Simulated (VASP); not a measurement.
# CrBrO (Pmmn) in VASP: notebook

The runs below take CrBrO through single point, relaxation of cell and atoms, with LDA, LDA+U.

All numbers are computed with VASP 6.6.1; they aren't measurements. Logs are shortened: lines on timing, memory, paths and dates and some standing lists are left out, and cuts for length are marked.

**1. The cell of the first run**

It takes space group Pmmn (No. 59, orthorhombic). Conventional cell: a = 3.190 Å, b = 3.743 Å, c = 7.601 Å, α = 90.00°, β = 90.00°, γ = 90.00°. Within 2.5 Å of Cr (site symmetry mm2) lie 4 O at 1.87 to 1.99 Å and 2 Br at 2.42 Å. Within 2.5 Å of O (site symmetry mm2) lie 4 Cr at 1.87 to 1.99 Å. Within 3.2 Å of Br (site symmetry mm2) lie 2 Cr at 2.42 Å and 5 O at 3.02 to 3.09 Å and 2 Br at 3.19 Å.

**2. Single point, LDA**

INCAR

```
SYSTEM = CrBrO
PREC = Accurate
ENCUT = 520
EDIFF = 1E-7
ISMEAR = -1
SIGMA = 0.1
LREAL = .FALSE.
LASPH = .TRUE.
NELM = 60
ALGO = Normal
ISIF = 2
LWAVE = .FALSE.
LCHARG = .TRUE.
GGA = CA
LELF = .TRUE.
LVHAR = .TRUE.
NBANDS = 34
```

KPOINTS

```
Automatic mesh
0
G
  5 6 2
  0 0 0
```

POSCAR

```
CrBrO
1.0
    3.7431403506      0.0000000000      0.0000000000
    0.0000000000      3.1901258057      0.0000000000
    0.0000000000      0.0000000000      7.6013189584
Cr O Br
2 2 2
Direct
    0.2500000000      0.2500000000      0.0814896568
    0.7500000000      0.7500000000      0.9185103432
    0.2500000000      0.7500000000      0.9238814782
    0.7500000000      0.2500000000      0.0761185218
    0.2500000000      0.7500000000      0.3217714991
    0.7500000000      0.2500000000      0.6782285009
```

Potentials or basis: VASP PAW LDA potentials, release 64 (Cr_pv, O, Br).

Launch:

```bash
> cat potpaw_LDA.64/Cr_pv/POTCAR potpaw_LDA.64/O/POTCAR potpaw_LDA.64/Br/POTCAR > POTCAR
> mpirun -np 1 vasp_std > vasp.out
```

OUTCAR:

```text
SYSTEM = CrBrO
   PREC = Accurate
   ENCUT = 520
   EDIFF = 1E-7
   ISMEAR = -1
   LREAL = .FALSE.
   LASPH = .TRUE.
   NELM = 60
   ISIF = 2
   GGA = CA

 ion  position               nearest neighbor table
   1  0.250  0.250  0.081-   4 1.87   4 1.87   3 1.99   3 1.99   5 2.42   5 2.42   2 2.75   2 2.75
                             2 2.75   2 2.75
   2  0.750  0.750  0.919-   3 1.87   3 1.87   4 1.99   4 1.99   6 2.42   6 2.42   1 2.75   1 2.75
                             1 2.75   1 2.75
   3  0.250  0.750  0.924-   2 1.87   2 1.87   1 1.99   1 1.99
   4  0.750  0.250  0.076-   1 1.87   1 1.87   2 1.99   2 1.99
   5  0.250  0.750  0.322-   1 2.42   1 2.42
   6  0.750  0.250  0.678-   2 2.42   2 2.42

  LATTYP: Found a simple orthorhombic cell.
 ALAT       =     3.1901258057
 B/A-ratio  =     1.1733519549
 C/A-ratio  =     2.3827646373

  Lattice vectors:

 A1 = (   0.0000000000,  -3.1901258057,   0.0000000000)
 A2 = (   3.7431403506,   0.0000000000,   0.0000000000)
 A3 = (   0.0000000000,   0.0000000000,   7.6013189584)

Analysis of symmetry for initial positions (statically):
=====================================================================
 Subroutine PRICEL returns:
 Original cell was already a primitive cell.

 Routine SETGRP: Setting up the symmetry group for a
 simple orthorhombic supercell.

 Subroutine GETGRP returns: Found  8 space group operations
 (whereof  2 operations were pure point group operations)
 out of a pool of  8 trial point group operations.

The static configuration has the point symmetry S_2 .
 The point group associated with its full space group is D_2h.

Analysis of symmetry for dynamics (positions and initial velocities):
=====================================================================
 Subroutine PRICEL returns:
 Original cell was already a primitive cell.

 Routine SETGRP: Setting up the symmetry group for a
 simple orthorhombic supercell.

 Subroutine GETGRP returns: Found  8 space group operations
 (whereof  2 operations were pure point group operations)
 out of a pool of  8 trial point group operations.

The dynamic configuration has the point symmetry S_2 .
 The point group associated with its full space group is D_2h.

 Subroutine INISYM returns: Found  8 space group operations
 (whereof  2 operations are pure point group operations),
 and found     1 'primitive' translations

----------------------------------------------------------------------------------------

                                     Primitive cell

  volume of cell :      90.7680

  direct lattice vectors                    reciprocal lattice vectors
     3.743140351  0.000000000  0.000000000     0.267155358  0.000000000  0.000000000
     0.000000000  3.190125806  0.000000000     0.000000000  0.313467261  0.000000000
     0.000000000  0.000000000  7.601318958     0.000000000  0.000000000  0.131556116

  length of vectors
     3.743140351  3.190125806  7.601318958     0.267155358  0.313467261  0.131556116

  position of ions in fractional coordinates (direct lattice)
     0.250000000  0.250000000  0.081489657
     0.750000000  0.750000000  0.918510343
     0.250000000  0.750000000  0.923881478
     0.750000000  0.250000000  0.076118522
     0.250000000  0.750000000  0.321771499
     0.750000000  0.250000000  0.678228501

  ion indices of the primitive-cell ions
   primitive index   ion index
                 1           1
                 2           2
                 3           3
                 4           4
                 5           5
                 6           6

----------------------------------------------------------------------------------------

 KPOINTS: Automatic mesh

Automatic generation of k-mesh.
 Grid dimensions read from file:
 generate k-points for:    5    6    2

 Generating k-lattice:

  Cartesian coordinates                     Fractional coordinates (reciprocal lattice)
     0.053431072  0.000000000  0.000000000     0.200000000  0.000000000  0.000000000
     0.000000000  0.052244544  0.000000000     0.000000000  0.166666667  0.000000000
     0.000000000  0.000000000  0.065778058     0.000000000  0.000000000  0.500000000

  Length of vectors
     0.053431072  0.052244544  0.065778058

  Shift w.r.t. Gamma in fractional coordinates (k-lattice)
     0.000000000  0.000000000  0.000000000

 Subroutine IBZKPT returns following result:
 ===========================================

 Found     24 irreducible k-points:

 Following reciprocal coordinates:
            Coordinates               Weight
  0.000000  0.000000  0.000000      1.000000
  0.200000  0.000000  0.000000      2.000000
  0.400000  0.000000  0.000000      2.000000
  0.000000  0.166667  0.000000      2.000000
  0.200000  0.166667  0.000000      4.000000
  0.400000  0.166667  0.000000      4.000000
[... 16 lines left out ...]
  0.200000  0.500000  0.500000      2.000000
  0.400000  0.500000  0.500000      2.000000
   k-points           NKPTS =     24   k-points in BZ     NKDIM =     24   number of bands    NBANDS=     34
   number of dos      NEDOS =    301   number of ions     NIONS =      6
   total plane-waves  NPLWV =  40320
   dimension x,y,z NGX =    28 NGY =   24 NGZ =   60
   dimension x,y,z NGXF=    56 NGYF=   48 NGZF=  120
   ions per type =               2   2   2
   NGX,Y,Z   is equivalent  to a cutoff of  12.44, 12.51, 13.12 a.u.
   NGXF,Y,Z  is equivalent  to a cutoff of  24.87, 25.01, 26.24 a.u.
 SYSTEM =  CrBrO
   PREC   = accura    normal or accurate (medium, high low for compatibility)
   ISTART =      0    job   : 0-new  1-cont  2-samecut
   ICHARG =      2    charge: 1-file 2-atom 10-const
   ISPIN  =      1    spin polarized calculation?
   LNONCOLLINEAR =      F non collinear calculations
   LSORBIT =      F    spin-orbit coupling
   LASPH  =      T    aspherical Exc in radial PAW
   ENCUT  =  520.0 eV  38.22 Ry    6.18 a.u.   6.96  5.93 14.13*2*pi/ulx,y,z
   NELM   =     60;   NELMIN=  2; NELMDL= -5     # of ELM steps
   EDIFF  = 0.1E-06   stopping-criterion for ELM
   LREAL  =      F    real-space projection
   EDIFFG = 0.1E-05   stopping-criterion for IOM
   NSW    =      0    number of steps for IOM
   IBRION =     -1    ionic relax: 0-MD 1-quasi-New 2-CG
   NFREE  =      0    steps in history (QN), initial steepest desc. (CG)
   ISIF   =      2    stress and relaxation
   ISYM   =      2    0-nonsym 1-usesym 2-fastsym
   POTIM  = 0.5000    time-step for ionic-motion
   TEBEG  =    0.0;   TEEND  =   0.0 temperature during run
   PSTRESS=    0.0 pullay stress
   NELECT =      50.0000    total number of electrons
   NUPDOWN=      -1.0000    fix difference up-down
   EMIN   =  10.00;   EMAX   =-10.00  energy-range for DOS
   EFERMI =   0.00;   METHOD = LEGACY
   ISMEAR =    -1;   SIGMA  =   0.10  broadening in eV -4-tet -1-fermi 0-gaus
   EFERMI_NEDOS =   21; number of points for ismear=-14 and -15
   IALGO  =     38    algorithm
   IMIX   =      4    mixing-type and parameters
     AMIX     =   0.40;   BMIX     =  1.00
     AMIX_MAG =   1.60;   BMIX_MAG =  1.00
  volume/ion in A,a.u.               =      15.13       102.09
  Fermi-wavevector in a.u.,A,eV,Ry     =   1.342004  2.536020 24.503756  1.800975
  Thomas-Fermi vector in A             =   2.470193
   LORBIT       =      0    0 simple, 1 ext, 2 COOP (PROOUT), +10 PAW based schemes
   GGA     = CA    functional components
   LHFCALC =     F    Hartree Fock is set to
   AEXX    =    0.0000 exact exchange contribution
   IVDW    =     0    specifies the selected vdW correction
   LEPSILON=     F    determine dielectric tensor
   LRPA    =     F    only Hartree local field effects (RPA)
 non-spin polarized calculation
  energy-cutoff  :      520.00
  volume of cell :       90.77
 maximum number of plane-waves:      2462
 NGX is ok and might be reduce to    28
   NGX = 13   NGY = 11   NGZ = 29

 number of electron      49.9999995 magnetization

 Free energy of the ion-electron system (eV)
  ---------------------------------------------------
  ext. energy  EPLUGINS =         0.00000000
  ---------------------------------------------------
  free energy    TOTEN  =       -43.39667596 eV

  energy without entropy =      -43.10425253  energy(sigma->0) =      -43.25046425

 E-fermi :   5.4314     XC(G=0): -10.9927

 val. band max:        5.4069600192   @ k =   0.2000   0.3333   0.0000
 cond. band min:       5.4317255077   @ k =   0.4000   0.1667   0.5000
 fundamental gap:      0.0247654885
 Fermi energy:         5.4314108592

 k-point     1 :       0.0000    0.0000    0.0000
  band No.  band energies     occupation
      1     -38.5679      2.00000
      2     -38.3548      2.00000
      3     -38.1488      2.00000
      4     -38.0069      2.00000
      5     -37.9743      2.00000
      6     -37.9049      2.00000
[... 26 lines left out ...]
     33      10.0883      0.00000
     34      10.1895      0.00000

 k-point     2 :       0.2000    0.0000    0.0000
  band No.  band energies     occupation
      1     -38.5623      2.00000
      2     -38.3937      2.00000
      3     -38.1349      2.00000
      4     -38.0201      2.00000
      5     -37.9576      2.00000
      6     -37.9049      2.00000
[... 26 lines left out ...]
     33      10.0981      0.00000
     34      11.2744      0.00000

 k-point     3 :       0.4000    0.0000    0.0000
  band No.  band energies     occupation
      1     -38.5344      2.00000
      2     -38.4719      2.00000
      3     -38.0989      2.00000
      4     -38.0550      2.00000
      5     -37.9287      2.00000
      6     -37.9102      2.00000
[... 26 lines left out ...]
     33      10.1043      0.00000
     34      10.1045      0.00000

 k-point     4 :       0.0000    0.1667    0.0000
  band No.  band energies     occupation
      1     -38.5525      2.00000
      2     -38.3679      2.00000
      3     -38.1625      2.00000
      4     -38.0551      2.00000
      5     -37.9464      2.00000
      6     -37.9015      2.00000
[... 26 lines left out ...]
     33      10.0941      0.00000
     34      10.7975      0.00000

 k-point     5 :       0.2000    0.1667    0.0000
  band No.  band energies     occupation
      1     -38.5517      2.00000
      2     -38.4070      2.00000
      3     -38.1460      2.00000
      4     -38.0495      2.00000
      5     -37.9445      2.00000
      6     -37.9028      2.00000
[... 621 lines left out ...]
 k-point    22 :       0.0000    0.5000    0.5000
  band No.  band energies     occupation
      1     -38.4567      2.00000
      2     -38.4567      2.00000
      3     -38.1757      2.00000
      4     -38.1757      2.00000
      5     -37.9029      2.00000
      6     -37.9029      2.00000
[... 26 lines left out ...]
     33      10.0961      0.00000
     34      10.0961      0.00000

 k-point    23 :       0.2000    0.5000    0.5000
  band No.  band energies     occupation
      1     -38.4854      2.00000
      2     -38.4854      2.00000
      3     -38.1478      2.00000
      4     -38.1478      2.00000
      5     -37.9094      2.00000
      6     -37.9094      2.00000
[... 26 lines left out ...]
     33      10.0993      0.00000
     34      10.0993      0.00000

 k-point    24 :       0.4000    0.5000    0.5000
  band No.  band energies     occupation
      1     -38.5251      2.00000
      2     -38.5251      2.00000
      3     -38.1067      2.00000
      4     -38.1067      2.00000
      5     -37.9228      2.00000
      6     -37.9228      2.00000
[... 26 lines left out ...]
     33      10.1065      0.00000
     34      10.1073      0.00000

------------------------ aborting loop because EDIFF is reached ----------------------------------------

  FORCE on cell =-STRESS in cart. coord.  units (eV):
  Direction    XX          YY          ZZ          XY          YZ          ZX
  --------------------------------------------------------------------------------------
  -------------------------------------------------------------------------------------
  Total        0.4524820      0.2810067      0.1149620      0.0000000      0.0000000      0.0000000
  in kB        7.9869133      4.9601452      2.0292330      0.0000000      0.0000000      0.0000000
  external PRESSURE =       4.9920972 kB  Pullay stress =       0.0000000 kB

 VOLUME and BASIS-vectors are now :
 -----------------------------------------------------------------------------
  energy-cutoff  :      520.00
  volume of cell :       90.77
      direct lattice vectors                 reciprocal lattice vectors
     3.743140351  0.000000000  0.000000000     0.267155358  0.000000000  0.000000000
     0.000000000  3.190125806  0.000000000     0.000000000  0.313467261  0.000000000
     0.000000000  0.000000000  7.601318958     0.000000000  0.000000000  0.131556116

 POSITION                                       TOTAL-FORCE (eV/Angst)
 -----------------------------------------------------------------------------------
      0.93579      0.79753      0.61943         0.000000      0.000000      0.069475
      2.80736      2.39259      6.98189         0.000000      0.000000     -0.069475
      0.93579      2.39259      7.02272        -0.000000      0.000000     -0.031050
      2.80736      0.79753      0.57860         0.000000     -0.000000      0.031050
      0.93579      2.39259      2.44589         0.000000      0.000000      0.017928
      2.80736      0.79753      5.15543         0.000000      0.000000     -0.017928
 -----------------------------------------------------------------------------------
    total drift:                                0.000000      0.000000     -0.000000

  FREE ENERGIE OF THE ION-ELECTRON SYSTEM (eV)
  ---------------------------------------------------
  free  energy   TOTEN  =       -43.3966759585 eV

  energy  without entropy=      -43.1042525325  energy(sigma->0) =      -43.25046425
```

It took 80 s on 1 thread of AMD EPYC 7R13 (Zen 3), shared host; peak memory 0.17 GiB.

What came out:

```
Free energy            : -43.3967 eV
Pressure               : 0.5 GPa
Largest force          : 0.069 eV/Å
Band gap on the k mesh : zero (bands 25 and 26 overlap by 0.25 eV)
```

Forces in eV/Å, atoms in the order of the input:
```
Cr   0.000  0.000  0.069
Cr   0.000  0.000 -0.069
O    0.000  0.000 -0.031
O    0.000  0.000  0.031
Br   0.000  0.000  0.018
Br   0.000  0.000 -0.018
```

Levels at points of the mesh, in eV from the Fermi level:
| k point | band 22 | band 23 | band 24 | band 25 | band 26 | band 27 | band 28 | band 29 |
| --- | --- | --- | --- | --- | --- | --- | --- | --- |
| (0.00, 0.00, 0.00) | -2.01 | -1.60 | -0.96 | -0.45 | -0.09 | 0.06 | 0.13 | 0.71 |
| (0.00, 0.50, 0.00) | -2.54 | -1.30 | -1.30 | -0.07 | -0.07 | 0.32 | 0.32 | 0.85 |
| (0.00, 0.00, 0.50) | -2.01 | -1.84 | -0.94 | -0.24 | -0.09 | -0.08 | 0.06 | 0.94 |
| (0.00, 0.50, 0.50) | -2.56 | -1.26 | -1.26 | -0.15 | -0.15 | 0.30 | 0.30 | 1.03 |

Caveat: the k points lie up to 0.41 Å⁻¹ apart; the run has no spin polarisation; semilocal functionals often make such compounds metallic where correlation or magnetic order opens a gap, which also shifts bond lengths. Spin polarisation is off, so any magnetic state and its effect on volume and gap are missing.

**3. Single point, LDA+U**

This run uses another cell than the first one, of 15.95 Å³/atom.

INCAR

```
SYSTEM = CrBrO
  PREC = Accurate
  ENCUT = 520
  EDIFF = 1E-6
  ISMEAR = -1
  SIGMA = 0.1
  LREAL = .False.
  LASPH = .True.
  NELM = 150
  ALGO = Normal
  ISIF = 2
  LWAVE = .False.
  LCHARG = .True.
  LMAXMIX = 4
  LDAU = .True.
  LDAUTYPE = 2
  LDAUL = 2 -1 -1
  LDAUU = 4 0 0
  LDAUJ = 0 0 0
  LDAUPRINT = 1
  LELF = .True.
  LVHAR = .True.
  NBANDS = 34
```

KPOINTS

```
regular mesh
0
Gamma
  5 6 2
  0 0 0
```

POSCAR

```
CrBrO
1.0
    3.5886703226      0.0000000000      0.0000000000
    0.0000000000      3.4464259578      0.0000000000
    0.0000000000      0.0000000000      7.7385702670
Cr O Br
2 2 2
Direct
    0.2500000000      0.2500000000      0.1057736462
    0.7500000000      0.7500000000      0.8942263538
    0.2500000000      0.7500000000      0.9353513373
    0.7500000000      0.2500000000      0.0646486627
    0.2500000000      0.7500000000      0.3211958854
    0.7500000000      0.2500000000      0.6788041146
```

Potentials or basis: VASP PAW LDA potentials, release 64 (Cr_pv, O, Br).

Launch:

```bash
> cat potpaw_LDA.64/Cr_pv/POTCAR potpaw_LDA.64/O/POTCAR potpaw_LDA.64/Br/POTCAR > POTCAR
> mpirun -np 1 vasp_std > vasp.out
```

OUTCAR:

```text
SYSTEM = CrBrO
   PREC = Accurate
   ENCUT = 520
   EDIFF = 1E-6
   ISMEAR = -1
   LREAL = .False.
   LASPH = .True.
   NELM = 150
   ISIF = 2

 ion  position               nearest neighbor table
   1  0.250  0.250  0.106-   4 1.82   4 1.82   3 2.17   3 2.17   5 2.40   5 2.40   2 2.98   2 2.98
                             2 2.98   2 2.98
   2  0.750  0.750  0.894-   3 1.82   3 1.82   4 2.17   4 2.17   6 2.40   6 2.40   1 2.98   1 2.98
                             1 2.98   1 2.98
   3  0.250  0.750  0.935-   2 1.82   2 1.82   1 2.17   1 2.17
[... 1168 lines left out ...]
  -------------------------------------------------------------------------------------
  Total        3.3063937      0.4335241      0.5464783      0.0000000      0.0000000      0.0000000
  in kB       55.3479961      7.2570582      9.1478757      0.0000000      0.0000000      0.0000000
  external PRESSURE =      23.9176433 kB  Pullay stress =       0.0000000 kB

 VOLUME and BASIS-vectors are now :
 -----------------------------------------------------------------------------
  energy-cutoff  :      520.00
  volume of cell :       95.71
      direct lattice vectors                 reciprocal lattice vectors
     3.588670323  0.000000000  0.000000000     0.278654741  0.000000000  0.000000000
     0.000000000  3.446425958  0.000000000     0.000000000  0.290155660  0.000000000
     0.000000000  0.000000000  7.738570267     0.000000000  0.000000000  0.129222836

 POSITION                                       TOTAL-FORCE (eV/Angst)
 -----------------------------------------------------------------------------------
      0.89717      0.86161      0.81854        -0.000000      0.000000     -0.225458
      2.69150      2.58482      6.92003        -0.000000      0.000000      0.225458
      0.89717      2.58482      7.23828         0.000000     -0.000000      0.017745
      2.69150      0.86161      0.50029        -0.000000      0.000000     -0.017745
      0.89717      2.58482      2.48560        -0.000000      0.000000      0.201598
      2.69150      0.86161      5.25297        -0.000000      0.000000     -0.201598
 -----------------------------------------------------------------------------------
    total drift:                                0.000000      0.000000     -0.000000

  FREE ENERGIE OF THE ION-ELECTRON SYSTEM (eV)
  ---------------------------------------------------
  free  energy   TOTEN  =       -34.9666061727 eV

  energy  without entropy=      -34.8763428187  energy(sigma->0) =      -34.92147450
```

stdout:

```text
POSCAR found type information on POSCAR CrO Br
 POSCAR found :  3 types and       6 ions
 scaLAPACK will be used
 LDA part: xc-table for (Slater(with rela. corr.)+CA(PZ))
 , standard interpolation
 POSCAR, INCAR and KPOINTS ok, starting setup
 FFT: planning ... GRIDC
 FFT: planning ... GRID_SOFT
 FFT: planning ... GRID
 WAVECAR not read
 entering main loop
```

It took 90 s on 1 thread of AMD EPYC 7R13 (Zen 3), shared host; peak memory 0.18 GiB.

Results:

| Quantity | Value |
| --- | --- |
| Free energy | -34.9666 eV |
| Pressure | 2.4 GPa |
| Largest force | 0.225 eV/Å |
| Band gap on the k mesh | zero (bands 25 and 26 overlap by 1.07 eV) |

Forces on the atoms (eV/Å):
```
Cr   0.000  0.000 -0.225
Cr   0.000  0.000  0.225
O    0.000  0.000  0.018
O    0.000  0.000 -0.018
Br   0.000  0.000  0.202
Br   0.000  0.000 -0.202
```

Stress tensor (GPa, compression positive):
```
5.53 0.00 0.00
0.00 0.73 0.00
0.00 0.00 0.91
```

Eigenvalues of the final occupation matrices:
```csv
site,spin,trace,eigenvalues
site 1 d,1,2.11,0.15 0.21 0.32 0.53 0.90
site 1 d,2,2.11,0.15 0.21 0.32 0.53 0.90
site 2 d,1,2.11,0.15 0.21 0.32 0.53 0.90
site 2 d,2,2.11,0.15 0.21 0.32 0.53 0.90
```

Caveat: the k points lie up to 0.41 Å⁻¹ apart, too coarse for converged energies and pressures of a metal; the run has no spin polarisation; U without spin polarisation on a metal has little footing.

(Part 1 of 2 ends here.)

The gap in the log of VASP goes by the Fermi energy; the results here count the filled bands.